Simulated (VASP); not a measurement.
# Hf in VASP: a series of runs, part 3 of 3

VASP 6.6.1. Earlier steps stand in the parts before.

## (4) Electric field gradients, PBE (z stretched by +2 % at fixed volume)

INCAR

```
SYSTEM = Hf
PREC = Accurate
ENCUT = 520
EDIFF = 1E-8
ISMEAR = -1
SIGMA = 0.03
LREAL = .False.
LASPH = .True.
NELM = 80
ALGO = Normal
ISIF = 2
LWAVE = .False.
LCHARG = .False.
GGA = PE
LEFG = .True.
NBANDS = 17
```

KPOINTS

```
regular mesh
0
Gamma
  10 10 10
  0 0 0
```

POSCAR

```
Hf
1.0
    0.0000000000      3.2378190606      3.3354376983
    3.2378190606      0.0000000000      3.3354376983
    3.2378190606      3.2378190606      0.0000000000
Hf
2
Direct
    0.0000000000      0.0000000000      0.0000000000
    0.2500000000      0.2500000000      0.2500000000
```

Potentials or basis: VASP PAW PBE potentials, release 64 (Hf_pv).

Run with:

```sh
> cat potpaw_PBE.64/Hf_pv/POTCAR > POTCAR
> mpirun -np 1 vasp_std > vasp.out
```

OUTCAR:

```text
SYSTEM = Hf
   PREC = Accurate
   ENCUT = 520
   EDIFF = 1E-8
   ISMEAR = -1
   LREAL = .False.
   LASPH = .True.
   NELM = 80
   ISIF = 2
   GGA = PE

 ion  position               nearest neighbor table
   1  0.000  0.000  0.000-   2 2.83   2 2.83   2 2.83   2 2.83
   2  0.250  0.250  0.250-   1 2.83   1 2.83   1 2.83   1 2.83

  LATTYP: Found a body centered tetragonal cell.
 ALAT       =     4.5789676280
 C/A-ratio  =     1.4568513994

  Lattice vectors:

 A1 = (  -3.2378190606,   0.0000000000,   3.3354376983)
 A2 = (   3.2378190606,   0.0000000000,   3.3354376983)
 A3 = (   0.0000000000,   3.2378190606,  -3.3354376983)

Analysis of symmetry for initial positions (statically):
=====================================================================
 Subroutine PRICEL returns:
 Original cell was already a primitive cell.

 Routine SETGRP: Setting up the symmetry group for a
 body centered tetragonal supercell.

 Subroutine GETGRP returns: Found 16 space group operations
 (whereof  8 operations were pure point group operations)
 out of a pool of 16 trial point group operations.

The static configuration has the point symmetry D_2d.
 The point group associated with its full space group is D_4h.

Analysis of symmetry for dynamics (positions and initial velocities):
=====================================================================
 Subroutine PRICEL returns:
 Original cell was already a primitive cell.

 Routine SETGRP: Setting up the symmetry group for a
 body centered tetragonal supercell.

 Subroutine GETGRP returns: Found 16 space group operations
 (whereof  8 operations were pure point group operations)
 out of a pool of 16 trial point group operations.

The dynamic configuration has the point symmetry D_2d.
[... 153 lines left out ...]

 k-point     1 :       0.0000    0.0000    0.0000
  band No.  band energies     occupation
      1     -29.4442      2.00000
      2     -29.4440      2.00000
      3     -29.4440      2.00000
      4     -28.8802      2.00000
      5     -28.8802      2.00000
      6     -28.8300      2.00000
[... 457 lines left out ...]
      4     -29.0046      2.00000
      5     -28.7761      2.00000
      6     -28.7695      2.00000
[... 9 lines left out ...]
     16       5.1858      0.00000
     17       7.2769      0.00000

 [... further k-points ...]
[... 5 lines left out ...]
  --------------------------------------------------------------------------------------
  -------------------------------------------------------------------------------------
  Total       -0.4307250     -0.4307250      0.5299031      0.0000000     -0.0000000      0.0000000
  in kB       -9.8678521     -9.8678521     12.1400116      0.0000000     -0.0000000      0.0000000
  external PRESSURE =      -2.5318976 kB  Pullay stress =       0.0000000 kB

 VOLUME and BASIS-vectors are now :
 -----------------------------------------------------------------------------
  energy-cutoff  :      520.00
  volume of cell :       69.93
      direct lattice vectors                 reciprocal lattice vectors
     0.000000000  3.237819061  3.335437698    -0.154424936  0.154424936  0.149905363
     3.237819061  0.000000000  3.335437698     0.154424936 -0.154424936  0.149905363
     3.237819061  3.237819061  0.000000000     0.154424936  0.154424936 -0.149905363

 POSITION                                       TOTAL-FORCE (eV/Angst)
 -----------------------------------------------------------------------------------
      0.00000      0.00000      0.00000         0.000000      0.000000     -0.000000
      1.61891      1.61891      1.66772        -0.000000     -0.000000      0.000000
 -----------------------------------------------------------------------------------
    total drift:                                0.000000      0.000000      0.000000

  FREE ENERGIE OF THE ION-ELECTRON SYSTEM (eV)
  ---------------------------------------------------
  free  energy   TOTEN  =       -14.4920569126 eV

  energy  without entropy=      -14.4785762601  energy(sigma->0) =      -14.48531659

 Electric field gradients (V/A^2)
---------------------------------------------------------------------
 ion       V_xx      V_yy      V_zz      V_xy      V_xz      V_yz
---------------------------------------------------------------------
   1      -2.245    -2.245     4.491     0.000     0.000     0.000
   2      -2.245    -2.245     4.491     0.000     0.000     0.000
---------------------------------------------------------------------

 Electric field gradients after diagonalization (V/A^2)
 (convention: |V_zz| > |V_xx| > |V_yy|)
----------------------------------------------------------------------
 ion       V_xx      V_yy      V_zz     asymmetry (V_yy - V_xx)/ V_zz
----------------------------------------------------------------------
   1      -2.246    -2.245     4.491       0.000
   2      -2.246    -2.245     4.491       0.000
----------------------------------------------------------------------

           NMR quadrupolar parameters

 Cq : quadrupolar parameter    Cq=e*Q*V_zz/h
 eta: asymmetry parameters     (V_yy - V_xx)/ V_zz
 Q  : nuclear electric quadrupole moment in mb (millibarn)
----------------------------------------------------------------------
 ion       Cq(MHz)       eta       Q (mb)
----------------------------------------------------------------------
   1       0.011       0.000       1.000
   2       0.011       0.000       1.000
----------------------------------------------------------------------
```

stdout:

```text
POSCAR found type information on POSCAR Hf
 POSCAR found :  1 types and       2 ions
 scaLAPACK will be used
 LDA part: xc-table for (Slater+PW92), standard interpolation
 POSCAR, INCAR and KPOINTS ok, starting setup
 FFT: planning ... GRIDC
 FFT: planning ... GRID_SOFT
 FFT: planning ... GRID
 WAVECAR not read
 entering main loop
ion   1

ion   2
```

It took 1.9 min on 1 thread of Intel Xeon 6975P-C, shared host; peak memory 0.26 GiB.

Results:

```yaml
Free_energy: -14.4921 eV
Pressure: -0.3 GPa
Band_gap_on_the_k_mesh: zero (band 10 reaches 1.91 eV, above the bottom of band 11 at 1.18 eV)
```

Stress tensor (GPa, compression positive):
```
-0.99  0.00  0.00
 0.00 -0.99  0.00
 0.00  0.00  1.21
```

Levels at points of the mesh, in eV from the Fermi level:
```tsv
k point	band 6	band 7	band 8	band 9	band 10	band 11	band 12	band 13	band 14	band 15
(0.00, 0.00, 0.00)	-30.38	-5.08	-0.38	-0.18	0.16	0.16	0.18	1.95	2.13	2.13
(0.50, 0.00, 0.00)	-30.33	-2.99	-0.83	-0.30	-0.19	-0.05	0.16	0.29	3.03	3.08
(0.50, 0.50, 0.00)	-30.30	-1.31	-1.31	-1.23	-1.23	0.26	0.26	2.14	2.14	3.63
(0.50, 0.00, 0.50)	-30.27	-1.23	-1.23	-1.15	-1.15	0.40	0.40	2.13	2.13	3.42
```

Electric field gradients, principal values (V/Å²):
| atom | least | middle | greatest (by size) |
| --- | --- | --- | --- |
| 1 Hf | -2.245 | -2.246 | 4.491 |
| 2 Hf | -2.245 | -2.246 | 4.491 |

Caveat: without QUAD_EFG the Cq values of the log hold for a quadrupole moment of 1 mb, not for the nuclei; spin-orbit coupling is left out, which moves the levels of the heavy elements.

## (5) Electric field gradients, PBE (z stretched by +2 % at fixed volume)

INCAR

```
PREC = Accurate
ENCUT = 520
EDIFF = 1E-8
ISMEAR = -1
SIGMA = 0.03
LREAL = False
LASPH = True
NELM = 60
ALGO = Normal
ISIF = 2
LWAVE = False
LCHARG = False
GGA = PE
LEFG = True
NBANDS = 17
```

KPOINTS

```
Automatic mesh
0
Gamma
  10 10 10
```

POSCAR is that of step 4.

Potentials or basis: VASP PAW PBE potentials, release 64 (Hf_pv).

Run with:

```sh
> cat potpaw_PBE.64/Hf_pv/POTCAR > POTCAR
> mpirun -np 1 vasp_std > vasp.out
```

OUTCAR:

```text
PREC = Accurate
   ENCUT = 520
   EDIFF = 1E-8
   ISMEAR = -1
   LREAL = False
   LASPH = True
   NELM = 60
   ISIF = 2
   GGA = PE

 ion  position               nearest neighbor table
   1  0.000  0.000  0.000-   2 2.83   2 2.83   2 2.83   2 2.83
   2  0.250  0.250  0.250-   1 2.83   1 2.83   1 2.83   1 2.83

  LATTYP: Found a body centered tetragonal cell.
 ALAT       =     4.5789676280
 C/A-ratio  =     1.4568513994

  Lattice vectors:

 A1 = (  -3.2378190606,   0.0000000000,   3.3354376983)
 A2 = (   3.2378190606,   0.0000000000,   3.3354376983)
[... 693 lines left out ...]
  ---------------------------------------------------
  free  energy   TOTEN  =       -14.4920569126 eV

  energy  without entropy=      -14.4785762601  energy(sigma->0) =      -14.48531659

 Electric field gradients (V/A^2)
---------------------------------------------------------------------
 ion       V_xx      V_yy      V_zz      V_xy      V_xz      V_yz
---------------------------------------------------------------------
   1      -2.245    -2.245     4.491     0.000     0.000     0.000
   2      -2.245    -2.245     4.491     0.000     0.000     0.000
---------------------------------------------------------------------

 Electric field gradients after diagonalization (V/A^2)
 (convention: |V_zz| > |V_xx| > |V_yy|)
----------------------------------------------------------------------
 ion       V_xx      V_yy      V_zz     asymmetry (V_yy - V_xx)/ V_zz
----------------------------------------------------------------------
   1      -2.246    -2.245     4.491       0.000
   2      -2.246    -2.245     4.491       0.000
----------------------------------------------------------------------

           NMR quadrupolar parameters

 Cq : quadrupolar parameter    Cq=e*Q*V_zz/h
 eta: asymmetry parameters     (V_yy - V_xx)/ V_zz
 Q  : nuclear electric quadrupole moment in mb (millibarn)
----------------------------------------------------------------------
 ion       Cq(MHz)       eta       Q (mb)
----------------------------------------------------------------------
   1       0.011       0.000       1.000
   2       0.011       0.000       1.000
----------------------------------------------------------------------
```

Run time: 2.1 min. Hardware: 1 thread of Intel Xeon 6975P-C, shared host; peak memory 0.26 GiB.

Results:

```
Free energy            : -14.4921 eV
Pressure               : -0.3 GPa
Band gap on the k mesh : zero (band 10 reaches 1.91 eV, above the bottom of band 11 at 1.18 eV)
```

Stress tensor (GPa, compression positive):
```
-0.99  0.00  0.00
 0.00 -0.99  0.00
 0.00  0.00  1.21
```

Levels at points of the mesh, in eV from the Fermi level:
```tsv
k point	band 6	band 7	band 8	band 9	band 10	band 11	band 12	band 13	band 14	band 15
(0.00, 0.00, 0.00)	-30.38	-5.08	-0.38	-0.18	0.16	0.16	0.18	1.95	2.13	2.13
(0.50, 0.00, 0.00)	-30.33	-2.99	-0.83	-0.30	-0.19	-0.05	0.16	0.29	3.03	3.08
(0.50, 0.50, 0.00)	-30.30	-1.31	-1.31	-1.23	-1.23	0.26	0.26	2.14	2.14	3.63
(0.50, 0.00, 0.50)	-30.27	-1.23	-1.23	-1.15	-1.15	0.40	0.40	2.13	2.13	3.42
```

Electric field gradients, principal values (V/Å²):
| atom | least | middle | greatest (by size) |
| --- | --- | --- | --- |
| 1 Hf | -2.245 | -2.246 | 4.491 |
| 2 Hf | -2.245 | -2.246 | 4.491 |

Caveat: without QUAD_EFG the Cq values of the log hold for a quadrupole moment of 1 mb, not for the nuclei; spin-orbit coupling is left out, which moves the levels of the heavy elements.

## (6) The runs side by side

| cell | gap on the mesh (eV) | pressure (GPa) | largest force (eV/Å) |
| --- | --- | --- | --- |
| a = 4.625 Å, angles 60.0°, 2 atoms | none | -0.2 | 0.07 |
| a = 4.625, b = 4.625, c = 4.659 Å, angles 59.8, 59.8, 59.5°, 2 atoms | none | -0.2 | 0.16 |
| a = 4.649, b = 4.649, c = 4.579 Å, angles 60.5, 60.5, 59.0°, 2 atoms | none | -0.3 | - |

Alike in all rows: task electric field gradients; level PBE; potentials or basis VASP PAW PBE potentials, release 64 (Hf_pv); no spin polarisation; k mesh 10 × 10 × 10; cutoff (eV) 520; smearing fermi-dirac 0.03 eV.

Caveats: spin-orbit coupling is left out, which moves the levels of the heavy elements.

Total energies depend on the potentials used, so only differences within one code and one set of settings carry meaning.
